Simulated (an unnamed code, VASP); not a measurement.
**Two plane-wave programs on SnPt2Se3**

```
CELL_PARAMETERS angstrom
4.37914 0.00000 0.00000
-2.18957 3.79245 0.00000
0.00000 0.00000 9.57056
ATOMIC_POSITIONS crystal
Sn 0.00000 0.00000 0.96916
Pt 0.33333 0.66667 0.39627
Pt 0.66667 0.33333 0.39627
Se 0.33333 0.66667 0.79827
Se 0.66667 0.33333 0.79827
Se 0.00000 0.00000 0.47485
```

Alike in both runs: task relaxation of cell and atoms; functional PBE; k mesh 6 × 6 × 2; occupations gaussian, width 0.1 eV; no spin polarisation.

|  | VASP | unnamed code |
| --- | --- | --- |
| version | VASP 6.6.1 | unnamed code |
| potentials or method | VASP PAW PBE potentials, release 64 (Sn_d, Pt, Se), cutoff 600 eV | scalar-relativistic, plane waves, PAW |
| valence electrons in the cell | 52 | 98 |

|  | VASP | unnamed code | unnamed code less VASP |
| --- | --- | --- | --- |
| gap on the k mesh at the Fermi level, each at its own relaxed structure (eV) | none | none | - |
| relaxed volume (Å³/atom) | 19.63 | 24.62 | +4.982 |
| relaxed cell length with the largest relative difference (Å) | 5.368 | 8.382 | +3.0135 |

A gap of «none» marks a metal or a gap that the smearing closes. One of these differences is far larger than is usual between the two programs; its cause wasn't traced. VASP's potentials hold 52 valence electrons a cell and the unnamed code's 98, so a difference there can come from the potentials and not from the codes.

Neither program's run includes spin-orbit coupling. Noted on VASP's run: the volume moved by over 15 %.

Run times:

|  | VASP | unnamed code |
| --- | --- | --- |
| wall time | not given | 6.6 min |
| run on | 1 core | 1 thread |
| processor | Intel Xeon Platinum 8259CL (Skylake/Cascade Lake) | Intel Xeon at 2.5 GHz (Skylake/Cascade Lake) |
| launch command | `mpirun -np 1 vasp_std > vasp.out` | `dft run input.yaml --threads 1 --pin off --max-ram 2560MiB --backend cpu --events-out ev --progress --plain --runs-dir out` |

Each time is that of a single run on a shared host, so it is rough. The unnamed code's time covers its whole relaxation, of 15 steps. The unnamed code was a development build. These times show the scale of the cost.
